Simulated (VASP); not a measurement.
## HfB2: relaxation of cell and atoms with LDA

The system is HfB2.

```
Hf B
1.0
     3.14000    0.00000    0.00000
    -1.57000    2.71932    0.00000
     0.00000    0.00000    3.48000
Hf B
1 2
Cartesian
  0.0000 0.0000 0.0000
  0.0000 1.8129 1.7400
  1.5700 0.9064 1.7400
```

```
Program                : VASP 6.6.1
Task                   : relaxation of cell and atoms
Functional             : LDA
Potentials or basis    : VASP PAW LDA potentials, release 64 (Hf_pv, B)
Cutoff                 : 500 eV
k mesh                 : 12 × 12 × 9
Occupations            : methfessel-paxton, width 0.1 eV
Spin                   : no spin polarisation
Target pressure        : 30 GPa
Dipole correction      : no
Further INCAR settings : ALGO = Normal; EDIFF = 1e-07; IBRION = 2; EDIFFG = -0.01; NSW = 80; ISIF = 3
```

```yaml
Relaxed_volume: 8.71 Å³/atom
Relaxed_cell: a = 3.015 Å, b = 3.015 Å, c = 3.318 Å, α = 90.00°, β = 90.00°, γ = 120.00°
Space_group_after_relaxing_to_0.1_Å: P6/mmm (No. 191)
Energy_change_on_relaxing_the_run_minimises_the_enthalpy: +60.9 meV/atom
Ionic_steps: 7
Pressure_after_relaxing: 30.2 GPa
Band_gap_on_the_k_mesh: zero (bands 8 and 9 overlap by 1.40 eV)
```

The path:
```csv
step,energy change (eV),largest force (eV/Å),pressure (GPa),volume (Å³)
1,0.0000,0.0000,-9.74,29.71
2,3.5413,0.0000,183.08,20.35
3,0.1320,0.0000,25.93,26.42
4,0.1697,0.0000,29.11,26.20
5,0.1822,0.0000,30.11,26.13
6,0.1829,0.0000,30.17,26.12
7,0.1827,0.0000,30.16,26.12
```

Final structure:
```
Hf B
1.0
     3.01520    0.00000    0.00000
    -1.50760    2.61124    0.00000
     0.00000    0.00000    3.31755
Hf B
1 2
Direct
  0.00000 0.00000 0.00000
  0.33333 0.66667 0.50000
  0.66667 0.33333 0.50000
```

Levels at points of the mesh, in eV from the Fermi level:
```tsv
k point	band 5	band 6	band 7	band 8	band 9	band 10	band 11	band 12
(0.00, 0.00, 0.00)	-3.46	-3.36	-3.36	-2.66	4.48	4.48	5.26	5.26
(0.50, 0.00, 0.00)	-9.00	-4.67	-3.66	-3.41	2.36	2.96	6.40	6.45
```

It took 100 s on 1 thread of Intel Xeon 8481C (shared host), peak memory 0.17 GiB.

Caveat: the cell is relaxed towards a set pressure, so the run minimises the enthalpy, not the energy; spin-orbit coupling is left out, which moves the levels of the heavy elements. Zero-point motion and thermal expansion aren't in these numbers.
